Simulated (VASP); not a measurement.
# CsCl (Fm-3m) in VASP: single point with r2SCAN

Aim: the single point of CsCl with r2SCAN.

All numbers are computed with VASP 6.6.1; they aren't measurements. Logs are shortened: lines on timing, memory, paths and dates and some standing lists are left out, and cuts for length are marked.

### 1 The cell of the first run

The structure is cubic, space group Fm-3m (No. 225). The conventional cell has a = 7.075 Å, b = 7.075 Å, c = 7.075 Å, α = 90.00°, β = 90.00°, γ = 90.00°. Within 4.6 Å of Cs (site symmetry m-3m) lie 6 Cl at 3.54 Å. Cl (site symmetry m-3m) has 6 Cs at 3.54 Å within 4.6 Å.

### 2 Single point, r2SCAN

Input file POSCAR:

```
CsCl
1.0
    0.0000000000      3.5376513919      3.5376513919
    3.5376513919      0.0000000000      3.5376513919
    3.5376513919      3.5376513919      0.0000000000
Cs Cl
1 1
Direct
    0.0000000000      0.0000000000      0.0000000000
    0.5000000000      0.5000000000      0.5000000000
```

Input file INCAR.step1:

```
SYSTEM = CsCl
PREC = Accurate
ENCUT = 550
ISMEAR = 0
SIGMA = 0.02
LREAL = .False.
LASPH = .True.
NELM = 120
NBANDS = 15
GGA = PE
ALGO = Normal
EDIFF = 1E-5
LWAVE = .True.
LCHARG = .False.
GGA_COMPAT = .False.
```

Input file INCAR.step2:

```
SYSTEM = CsCl
PREC = Accurate
ENCUT = 550
EDIFF = 1E-6
ISMEAR = 0
SIGMA = 0.02
LREAL = .False.
LASPH = .True.
NELM = 120
ALGO = Normal
ISIF = 2
LWAVE = .False.
LCHARG = .False.
METAGGA = R2SCAN
LMIXTAU = .True.
NBANDS = 15
ISTART = 1
GGA_COMPAT = .False.
```

Input file KPOINTS:

```
Automatic mesh
0
Gamma
  8 8 8
  0 0 0
```

Potentials or basis: VASP PAW PBE potentials, release 64 (Cs_sv, Cl).

On the command line:

```bash
cat potpaw_PBE.64/Cs_sv/POTCAR potpaw_PBE.64/Cl/POTCAR > POTCAR
cp INCAR.step1 INCAR
mpirun -np 1 vasp_std > vasp.out
cp INCAR.step2 INCAR
mpirun -np 1 vasp_std > vasp.out
```

OUTCAR:

```text
SYSTEM = CsCl
   PREC = Accurate
   ENCUT = 550
   EDIFF = 1E-6
   ISMEAR = 0
   LREAL = .False.
   LASPH = .True.
   NELM = 120
   ISIF = 2
   METAGGA = R2SCAN
   ISTART = 1

 ion  position               nearest neighbor table
   1  0.000  0.000  0.000-
   2  0.500  0.500  0.500-

  LATTYP: Found a face centered cubic cell.
 ALAT       =     7.0753027838

  Lattice vectors:

 A1 = (   0.0000000000,   3.5376513919,   3.5376513919)
 A2 = (   3.5376513919,   0.0000000000,   3.5376513919)
 A3 = (   3.5376513919,   3.5376513919,   0.0000000000)

Analysis of symmetry for initial positions (statically):
=====================================================================
 Subroutine PRICEL returns:
 Original cell was already a primitive cell.

 Routine SETGRP: Setting up the symmetry group for a
 face centered cubic supercell.

 Subroutine GETGRP returns: Found 48 space group operations
 (whereof 48 operations were pure point group operations)
 out of a pool of 48 trial point group operations.

The static configuration has the point symmetry O_h .

Analysis of symmetry for dynamics (positions and initial velocities):
=====================================================================
 Subroutine PRICEL returns:
 Original cell was already a primitive cell.

 Routine SETGRP: Setting up the symmetry group for a
 face centered cubic supercell.

 Subroutine GETGRP returns: Found 48 space group operations
 (whereof 48 operations were pure point group operations)
 out of a pool of 48 trial point group operations.

The dynamic configuration has the point symmetry O_h .

 Subroutine INISYM returns: Found 48 space group operations
 (whereof 48 operations are pure point group operations),
 and found     1 'primitive' translations

----------------------------------------------------------------------------------------

                                     Primitive cell

  volume of cell :      88.5473

  direct lattice vectors                    reciprocal lattice vectors
     0.000000000  3.537651392  3.537651392    -0.141336707  0.141336707  0.141336707
     3.537651392  0.000000000  3.537651392     0.141336707 -0.141336707  0.141336707
     3.537651392  3.537651392  0.000000000     0.141336707  0.141336707 -0.141336707

  length of vectors
     5.002994577  5.002994577  5.002994577     0.244802358  0.244802358  0.244802358

  position of ions in fractional coordinates (direct lattice)
     0.000000000  0.000000000  0.000000000
     0.500000000  0.500000000  0.500000000

  ion indices of the primitive-cell ions
[... 87 lines left out ...]
   NUPDOWN=      -1.0000    fix difference up-down
   EMIN   =  10.00;   EMAX   =-10.00  energy-range for DOS
   EFERMI =   0.00;   METHOD = LEGACY
   ISMEAR =     0;   SIGMA  =   0.02  broadening in eV -4-tet -1-fermi 0-gaus
   EFERMI_NEDOS =   21; number of points for ismear=-14 and -15
   IALGO  =     38    algorithm
   IMIX   =      4    mixing-type and parameters
     AMIX     =   0.40;   BMIX     =  1.00
     AMIX_MAG =   1.60;   BMIX_MAG =  1.00
  volume/ion in A,a.u.               =      44.27       298.77
  Fermi-wavevector in a.u.,A,eV,Ry     =   0.925528  1.748995 11.654791  0.856603
  Thomas-Fermi vector in A             =   2.051393
   LORBIT       =      0    0 simple, 1 ext, 2 COOP (PROOUT), +10 PAW based schemes
   METAGGA = R2SCAN    functional components
   LHFCALC =     F    Hartree Fock is set to
   AEXX    =    0.0000 exact exchange contribution
   IVDW    =     0    specifies the selected vdW correction
   LEPSILON=     F    determine dielectric tensor
   LRPA    =     F    only Hartree local field effects (RPA)
 non-spin polarized calculation
 Gauss-broadening in eV      SIGMA  =   0.02
  energy-cutoff  :      550.00
  volume of cell :       88.55
 maximum number of plane-waves:      2637
 NGX is ok and might be reduce to    40
   NGX = 19   NGY = 19   NGZ = 19

 number of electron      15.9999997 magnetization

 Free energy of the ion-electron system (eV)
  ---------------------------------------------------
  ext. energy  EPLUGINS =         0.00000000
  ---------------------------------------------------
  free energy    TOTEN  =       -35.51597031 eV

  energy without entropy =      -35.51597031  energy(sigma->0) =      -35.51597031

 E-fermi :  -1.9217     XC(G=0):  -7.4829

 val. band max:       -2.0651391899   @ k =   0.5000   0.5000   0.0000
 cond. band min:       3.3263644050   @ k =   0.0000   0.0000   0.0000
 fundamental gap:      5.3915035948
 Fermi energy:        -1.9216789260

 k-point     1 :       0.0000    0.0000    0.0000
  band No.  band energies     occupation
      1     -21.5552      2.00000
      2     -14.4705      2.00000
      3      -7.9030      2.00000
      4      -7.9030      2.00000
      5      -7.9030      2.00000
      6      -2.0762      2.00000
      7      -2.0762      2.00000
      8      -2.0762      2.00000
      9       3.3264      0.00000
     10       5.5001      0.00000
     11       5.5001      0.00000
     12       5.5001      0.00000
     13       6.5651      0.00000
     14       6.5651      0.00000
[... 401 lines left out ...]
      2     -14.5077      2.00000
      3      -8.0792      2.00000
      4      -8.0441      2.00000
      5      -7.9296      2.00000
      6      -2.4930      2.00000
      7      -2.2832      2.00000
      8      -2.2423      2.00000
      9       5.2847      0.00000
     10       5.5603      0.00000
     11       7.0210      0.00000
     12       7.5369      0.00000
     13       8.5256      0.00000
     14       8.7757      0.00000
     15       9.1802      0.00000

 [... further k-points ...]

------------------------ aborting loop because EDIFF is reached ----------------------------------------

  FORCE on cell =-STRESS in cart. coord.  units (eV):
  Direction    XX          YY          ZZ          XY          YZ          ZX
  --------------------------------------------------------------------------------------
  -------------------------------------------------------------------------------------
  Total       -0.2047534     -0.2047534     -0.2047534      0.0000000     -0.0000000     -0.0000000
  in kB       -3.7048157     -3.7048157     -3.7048157      0.0000000     -0.0000000     -0.0000000
  external PRESSURE =      -3.7048157 kB  Pullay stress =       0.0000000 kB

 VOLUME and BASIS-vectors are now :
 -----------------------------------------------------------------------------
  energy-cutoff  :      550.00
  volume of cell :       88.55
      direct lattice vectors                 reciprocal lattice vectors
     0.000000000  3.537651392  3.537651392    -0.141336707  0.141336707  0.141336707
     3.537651392  0.000000000  3.537651392     0.141336707 -0.141336707  0.141336707
     3.537651392  3.537651392  0.000000000     0.141336707  0.141336707 -0.141336707

 POSITION                                       TOTAL-FORCE (eV/Angst)
 -----------------------------------------------------------------------------------
      0.00000      0.00000      0.00000        -0.000000     -0.000000     -0.000000
      3.53765      3.53765      3.53765         0.000000      0.000000      0.000000
 -----------------------------------------------------------------------------------
    total drift:                                0.000000     -0.000000      0.000000

  FREE ENERGIE OF THE ION-ELECTRON SYSTEM (eV)
  ---------------------------------------------------
  free  energy   TOTEN  =       -35.5159703094 eV

  energy  without entropy=      -35.5159703094  energy(sigma->0) =      -35.51597031
```

OUTCAR.step1:

```text
SYSTEM = CsCl
   PREC = Accurate
   ENCUT = 550
   ISMEAR = 0
   LREAL = .False.
   LASPH = .True.
[... 654 lines left out ...]
      0.00000      0.00000      0.00000         0.000000      0.000000      0.000000
      3.53765      3.53765      3.53765        -0.000000     -0.000000     -0.000000
 -----------------------------------------------------------------------------------
    total drift:                                0.000000     -0.000000      0.000000

  FREE ENERGIE OF THE ION-ELECTRON SYSTEM (eV)
  ---------------------------------------------------
  free  energy   TOTEN  =        -6.6373630066 eV

  energy  without entropy=       -6.6373630066  energy(sigma->0) =       -6.63736301
```

OSZICAR.step1:

```text
N       E                     dE             d eps       ncg     rms          rms(c)
DAV:   1     0.976092857468E+02    0.97609E+02   -0.66376E+03   870   0.932E+02
DAV:   2     0.182995934925E+01   -0.95779E+02   -0.85952E+02  1285   0.159E+02
DAV:   3    -0.699772003562E+01   -0.88277E+01   -0.87887E+01  1143   0.533E+01
DAV:   4    -0.709278226894E+01   -0.95062E-01   -0.95047E-01  1038   0.673E+00
DAV:   5    -0.709397990724E+01   -0.11976E-02   -0.11976E-02  1192   0.773E-01    0.247E+00
DAV:   6    -0.665250915823E+01    0.44147E+00   -0.60635E-01  1059   0.384E+00    0.179E+00
DAV:   7    -0.661862559850E+01    0.33884E-01   -0.17355E-01  1080   0.199E+00    0.115E+00
DAV:   8    -0.663435046442E+01   -0.15725E-01   -0.18838E-02   926   0.881E-01    0.203E-01
DAV:   9    -0.663643790606E+01   -0.20874E-02   -0.43903E-03  1066   0.333E-01    0.135E-01
DAV:  10    -0.663731576311E+01   -0.87786E-03   -0.72662E-04   926   0.179E-01    0.274E-02
DAV:  11    -0.663735246870E+01   -0.36706E-04   -0.54321E-05  1087   0.463E-02    0.989E-03
DAV:  12    -0.663736290793E+01   -0.10439E-04   -0.17054E-05   918   0.276E-02    0.329E-03
DAV:  13    -0.663736300657E+01   -0.98639E-07   -0.19036E-07   722   0.312E-03
   1 F= -.66373630E+01 E0= -.66373630E+01  d E =-.757796E-18
```

Wall time 2.6 min (1 thread of Intel Xeon Platinum 8259CL at 2.50GHz (Skylake/Cascade Lake), shared host); peak memory 0.27 GiB.

What came out:

| Quantity | Value |
| --- | --- |
| Free energy | -35.5160 eV |
| Pressure | -0.4 GPa |
| Band gap on the k mesh | 5.39 eV (least direct gap 5.40 eV) |

Caveat: the PAW data sets were made with another functional, which shifts forces and pressure a little; spin-orbit coupling is left out, which moves the levels of the heavy elements.
